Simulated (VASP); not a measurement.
# Ta (Fm-3m) in VASP: single point with PBEsol

Aim: the single point of Ta with PBEsol.

Everything below comes from runs of VASP 6.6.1. Logs are shortened: lines on timing, memory, paths and dates and some standing lists are left out, and cuts for length are marked.

### Step 1. The cell of the first run

Symmetry: Fm-3m, No. 225, cubic system. Conventional cell: a = 4.176 Å, b = 4.176 Å, c = 4.176 Å, α = 90.00°, β = 90.00°, γ = 90.00°. Ta (site symmetry m-3m) has 12 Ta at 2.95 Å within 3.9 Å.

This isn't the form of Ta at room conditions, which is bcc.

### Step 2. Single point, PBEsol

Input file INCAR:

```
  PREC = Accurate
  ENCUT = 500
  EDIFF = 1E-6
  ISMEAR = 0
  SIGMA = 0.1
  LREAL = F
  LASPH = T
  NELM = 120
  ALGO = Normal
  ISIF = 2
  LWAVE = F
  LCHARG = F
  GGA = PS
  NBANDS = 12
  GGA_COMPAT = F
```

Input file KPOINTS:

```
Automatic mesh
0
Gamma
  18 18 18
```

Input file POSCAR:

```
Ta
1.0
    0.0000000000      2.0878328743      2.0878328743
    2.0878328743      0.0000000000      2.0878328743
    2.0878328743      2.0878328743      0.0000000000
Ta
1
Direct
    0.0000000000      0.0000000000      0.0000000000
```

Potentials or basis: VASP PAW PBE potentials, release 64 (Ta_pv).

Command:

```sh
$ cat potpaw_PBE.64/Ta_pv/POTCAR > POTCAR
$ mpirun -np 1 vasp_std > vasp.out
```

OUTCAR:

```text
PREC = Accurate
   ENCUT = 500
   EDIFF = 1E-6
   ISMEAR = 0
   LREAL = F
   LASPH = T
   NELM = 120
   ISIF = 2
   GGA = PS

 ion  position               nearest neighbor table
   1  0.000  0.000  0.000-

  LATTYP: Found a face centered cubic cell.
 ALAT       =     4.1756657486

  Lattice vectors:

 A1 = (   0.0000000000,   2.0878328743,   2.0878328743)
 A2 = (   2.0878328743,   0.0000000000,   2.0878328743)
 A3 = (   2.0878328743,   2.0878328743,   0.0000000000)

Analysis of symmetry for initial positions (statically):
=====================================================================
 Subroutine PRICEL returns:
 Original cell was already a primitive cell.

 Routine SETGRP: Setting up the symmetry group for a
 face centered cubic supercell.

 Subroutine GETGRP returns: Found 48 space group operations
 (whereof 48 operations were pure point group operations)
 out of a pool of 48 trial point group operations.

The static configuration has the point symmetry O_h .

Analysis of symmetry for dynamics (positions and initial velocities):
=====================================================================
 Subroutine PRICEL returns:
 Original cell was already a primitive cell.

 Routine SETGRP: Setting up the symmetry group for a
 face centered cubic supercell.

 Subroutine GETGRP returns: Found 48 space group operations
 (whereof 48 operations were pure point group operations)
 out of a pool of 48 trial point group operations.

The dynamic configuration has the point symmetry O_h .

 Subroutine INISYM returns: Found 48 space group operations
 (whereof 48 operations are pure point group operations),
 and found     1 'primitive' translations

----------------------------------------------------------------------------------------

                                     Primitive cell

  volume of cell :      18.2019

  direct lattice vectors                    reciprocal lattice vectors
     0.000000000  2.087832874  2.087832874    -0.239482770  0.239482770  0.239482770
     2.087832874  0.000000000  2.087832874     0.239482770 -0.239482770  0.239482770
     2.087832874  2.087832874  0.000000000     0.239482770  0.239482770 -0.239482770

  length of vectors
     2.952641567  2.952641567  2.952641567     0.414796325  0.414796325  0.414796325

  position of ions in fractional coordinates (direct lattice)
     0.000000000  0.000000000  0.000000000

  ion indices of the primitive-cell ions
   primitive index   ion index
                 1           1

----------------------------------------------------------------------------------------

 KPOINTS: Automatic mesh

Automatic generation of k-mesh.
 Grid dimensions read from file:
 generate k-points for:   18   18   18

 Generating k-lattice:

  Cartesian coordinates                     Fractional coordinates (reciprocal lattice)
    -0.013304598  0.013304598  0.013304598     0.055555556  0.000000000  0.000000000
     0.013304598 -0.013304598  0.013304598     0.000000000  0.055555556  0.000000000
     0.013304598  0.013304598 -0.013304598     0.000000000  0.000000000  0.055555556

  Length of vectors
     0.023044240  0.023044240  0.023044240

  Shift w.r.t. Gamma in fractional coordinates (k-lattice)
     0.000000000  0.000000000  0.000000000

 Subroutine IBZKPT returns following result:
 ===========================================

 Found    195 irreducible k-points:

 Following reciprocal coordinates:
            Coordinates               Weight
  0.000000  0.000000  0.000000      1.000000
  0.055556  0.000000  0.000000      8.000000
  0.111111  0.000000  0.000000      8.000000
  0.166667  0.000000  0.000000      8.000000
  0.222222  0.000000  0.000000      8.000000
  0.277778  0.000000  0.000000      8.000000
[... 16 lines left out ...]
 -0.277778  0.055556  0.000000     24.000000
 -0.222222  0.055556  0.000000     24.000000
 [... further k-points ...]
   k-points           NKPTS =    195   k-points in BZ     NKDIM =    195   number of bands    NBANDS=     12
   number of dos      NEDOS =    301   number of ions     NIONS =      1
   total plane-waves  NPLWV =  13824
   dimension x,y,z NGX =    24 NGY =   24 NGZ =   24
   dimension x,y,z NGXF=    48 NGYF=   48 NGZF=   48
   ions per type =               1
   NGX,Y,Z   is equivalent  to a cutoff of  13.51, 13.51, 13.51 a.u.
   NGXF,Y,Z  is equivalent  to a cutoff of  27.03, 27.03, 27.03 a.u.
 SYSTEM =  unknown system
   PREC   = accura    normal or accurate (medium, high low for compatibility)
   ISTART =      0    job   : 0-new  1-cont  2-samecut
   ICHARG =      2    charge: 1-file 2-atom 10-const
   ISPIN  =      1    spin polarized calculation?
   LNONCOLLINEAR =      F non collinear calculations
   LSORBIT =      F    spin-orbit coupling
   LASPH  =      T    aspherical Exc in radial PAW
   ENCUT  =  500.0 eV  36.75 Ry    6.06 a.u.   5.38  5.38  5.38*2*pi/ulx,y,z
   NELM   =    120;   NELMIN=  2; NELMDL= -5     # of ELM steps
   EDIFF  = 0.1E-05   stopping-criterion for ELM
   LREAL  =      F    real-space projection
   EDIFFG = 0.1E-04   stopping-criterion for IOM
   NSW    =      0    number of steps for IOM
   IBRION =     -1    ionic relax: 0-MD 1-quasi-New 2-CG
   NFREE  =      0    steps in history (QN), initial steepest desc. (CG)
   ISIF   =      2    stress and relaxation
   ISYM   =      2    0-nonsym 1-usesym 2-fastsym
   POTIM  = 0.5000    time-step for ionic-motion
   TEBEG  =    0.0;   TEEND  =   0.0 temperature during run
   PSTRESS=    0.0 pullay stress
   NELECT =      11.0000    total number of electrons
   NUPDOWN=      -1.0000    fix difference up-down
   EMIN   =  10.00;   EMAX   =-10.00  energy-range for DOS
   EFERMI =   0.00;   METHOD = LEGACY
   ISMEAR =     0;   SIGMA  =   0.10  broadening in eV -4-tet -1-fermi 0-gaus
   EFERMI_NEDOS =   21; number of points for ismear=-14 and -15
   IALGO  =     38    algorithm
   IMIX   =      4    mixing-type and parameters
     AMIX     =   0.40;   BMIX     =  1.00
     AMIX_MAG =   1.60;   BMIX_MAG =  1.00
  volume/ion in A,a.u.               =      18.20       122.83
  Fermi-wavevector in a.u.,A,eV,Ry     =   1.384097  2.615565 26.065031  1.915726
  Thomas-Fermi vector in A             =   2.508634
   LORBIT       =      0    0 simple, 1 ext, 2 COOP (PROOUT), +10 PAW based schemes
   GGA     = PS    functional components
   LHFCALC =     F    Hartree Fock is set to
   AEXX    =    0.0000 exact exchange contribution
   IVDW    =     0    specifies the selected vdW correction
   LEPSILON=     F    determine dielectric tensor
   LRPA    =     F    only Hartree local field effects (RPA)
 non-spin polarized calculation
 Gauss-broadening in eV      SIGMA  =   0.10
  energy-cutoff  :      500.00
  volume of cell :       18.20
 maximum number of plane-waves:       483
 NGX is ok and might be reduce to    24

 number of electron      11.0000001 magnetization

 Free energy of the ion-electron system (eV)
  ---------------------------------------------------
  ext. energy  EPLUGINS =         0.00000000
  ---------------------------------------------------
  free energy    TOTEN  =       -12.28833788 eV

  energy without entropy =      -12.28138715  energy(sigma->0) =      -12.28486252

 E-fermi :   5.6220     XC(G=0): -12.6772

 val. band max:        5.6132347052   @ k =  -0.3889   0.1667   0.0000
 cond. band min:       5.6283759515   @ k =  -0.3889   0.3889   0.1111
 fundamental gap:      0.0151412463
 Fermi energy:         5.6219903087

 k-point     1 :       0.0000    0.0000    0.0000
  band No.  band energies     occupation
      1     -27.8471      2.00000
      2     -27.8471      2.00000
      3     -27.8471      2.00000
      4      -2.6540      2.00000
      5       6.0414      0.00000
      6       6.0414      0.00000
      7       6.0414      0.00000
      8       9.1592      0.00000
      9       9.1592      0.00000
     10      18.2223      0.00000
     11      19.8203      0.00000
     12      23.1843      0.00000

 k-point     2 :       0.0556    0.0000    0.0000
  band No.  band energies     occupation
      1     -27.8841      2.00000
      2     -27.8517      2.00000
      3     -27.8517      2.00000
      4      -2.5245      2.00000
      5       5.9283      0.00001
      6       6.1036      0.00000
      7       6.1036      0.00000
      8       9.0963      0.00000
      9       9.0963      0.00000
     10      18.4955      0.00000
     11      19.8199      0.00000
     12      22.5145      0.00000

 k-point     3 :       0.1111    0.0000    0.0000
  band No.  band energies     occupation
      1     -27.9895      2.00000
      2     -27.8650      2.00000
      3     -27.8650      2.00000
      4      -2.1494      2.00000
      5       5.6353      0.85115
      6       6.2656      0.00000
      7       6.2656      0.00000
      8       8.9533      0.00000
      9       8.9533      0.00000
     10      19.2201      0.00000
     11      19.8181      0.00000
     12      21.3573      0.00000
[... 286 lines left out ...]
 k-point    23 :      -0.2778    0.0556    0.0000
  band No.  band energies     occupation
      1     -28.5947      2.00000
      2     -27.9839      2.00000
      3     -27.9333      2.00000
      4       0.1548      2.00000
      5       4.8211      2.00000
      6       6.2177      0.00000
      7       6.4000      0.00000
      8       9.1962      0.00000
      9      10.2613      0.00000
     10      17.8396      0.00000
     11      19.8199      0.00000
     12      21.9157      0.00000

 k-point    24 :      -0.2222    0.0556    0.0000
  band No.  band energies     occupation
      1     -28.4069      2.00000
      2     -27.9569      2.00000
      3     -27.9065      2.00000
      4      -0.5195      2.00000
      5       4.8282      2.00000
      6       6.4135      0.00000
      7       6.5807      0.00000
      8       8.6359      0.00000
      9       9.6632      0.00000
     10      18.6727      0.00000
     11      19.8239      0.00000
     12      22.2325      0.00000

 [... further k-points ...]

------------------------ aborting loop because EDIFF is reached ----------------------------------------

  FORCE on cell =-STRESS in cart. coord.  units (eV):
  Direction    XX          YY          ZZ          XY          YZ          ZX
  --------------------------------------------------------------------------------------
  -------------------------------------------------------------------------------------
  Total        0.0114616      0.0114616      0.0114616     -0.0000000      0.0000000     -0.0000000
  in kB        1.0088769      1.0088769      1.0088769     -0.0000000      0.0000000     -0.0000000
  external PRESSURE =       1.0088769 kB  Pullay stress =       0.0000000 kB

 VOLUME and BASIS-vectors are now :
 -----------------------------------------------------------------------------
  energy-cutoff  :      500.00
  volume of cell :       18.20
      direct lattice vectors                 reciprocal lattice vectors
     0.000000000  2.087832874  2.087832874    -0.239482770  0.239482770  0.239482770
     2.087832874  0.000000000  2.087832874     0.239482770 -0.239482770  0.239482770
     2.087832874  2.087832874  0.000000000     0.239482770  0.239482770 -0.239482770

 POSITION                                       TOTAL-FORCE (eV/Angst)
 -----------------------------------------------------------------------------------
      0.00000      0.00000      0.00000         0.000000      0.000000      0.000000
 -----------------------------------------------------------------------------------
    total drift:                               -0.000000      0.000000     -0.000000

  FREE ENERGIE OF THE ION-ELECTRON SYSTEM (eV)
  ---------------------------------------------------
  free  energy   TOTEN  =       -12.2883378837 eV

  energy  without entropy=      -12.2813871517  energy(sigma->0) =      -12.28486252
```

Run time: 29 s. Hardware: 1 thread of Intel Xeon 8481C, shared host; peak memory 0.17 GiB.

What came out:

| Property | Result |
| --- | --- |
| Free energy | -12.2883 eV |
| Pressure | 0.1 GPa |
| Band gap on the k mesh | zero (an odd number of electrons rules out a gap without spin polarisation) |

Caveat: the PAW data sets were made with another functional, which shifts forces and pressure a little; spin-orbit coupling is left out, which moves the levels of the heavy elements.
